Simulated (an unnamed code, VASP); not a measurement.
**WC2 in VASP and in the unnamed code**

```xyz
3
Lattice="-1.5170 1.5170 2.9962 1.5170 -1.5170 2.9962 1.5170 1.5170 -2.9962" Properties=species:S:1:pos:R:3 pbc="T T T"
C     0.0000    0.0000    2.2805
C     0.0000    0.0000    3.7119
W     0.0000    0.0000    0.0000
```

Alike in both runs: functional r2SCAN; k mesh 20 × 20 × 20; occupations gaussian, width 0.1 eV; no spin polarisation.

The unnamed code relaxed the structure, and its values are those at the end. VASP's run is a single point on that final structure, the one shown.

```csv
,VASP,unnamed code
version,VASP 6.6.1,unnamed code
potentials or method,"VASP PAW PBE potentials, release 64 (C, W_sv)","scalar-relativistic, plane waves, PAW"
plane-wave cutoff (eV),520,500
valence electrons in the cell,22,22
```

```tsv
	VASP	unnamed code	unnamed code less VASP
gap on the k mesh at the Fermi level (eV)	none	none	-
pressure (GPa)	1.9	0.0	-1.92
rms of the force components (eV/Å)	0.074	0.000	-0.0734
```

VASP's potentials were made for PBE, not for r2SCAN. A gap of «none» marks a metal or a gap that the smearing closes. With one functional, cell and mesh, what is left measures potentials, basis and numerics.

Neither program's run includes spin-orbit coupling.

How long it took:

|  | VASP | unnamed code |
| --- | --- | --- |
| wall time | not given | 8.4 min |
| run on | 1 core | 1 thread |
| processor | Intel Xeon Platinum 8488C (Sapphire Rapids) | Arm Neoverse V1 |
| launch command | `mpirun -np 1 vasp_std > vasp.out` | `dft run input.yaml --threads 1 --pin off --max-ram 2560MiB --backend cpu --events-out ev --progress --plain --runs-dir out` |

Each time is that of a single run on a shared host, so it is rough. The unnamed code's time covers its whole relaxation, of 12 steps. The unnamed code was a development build.
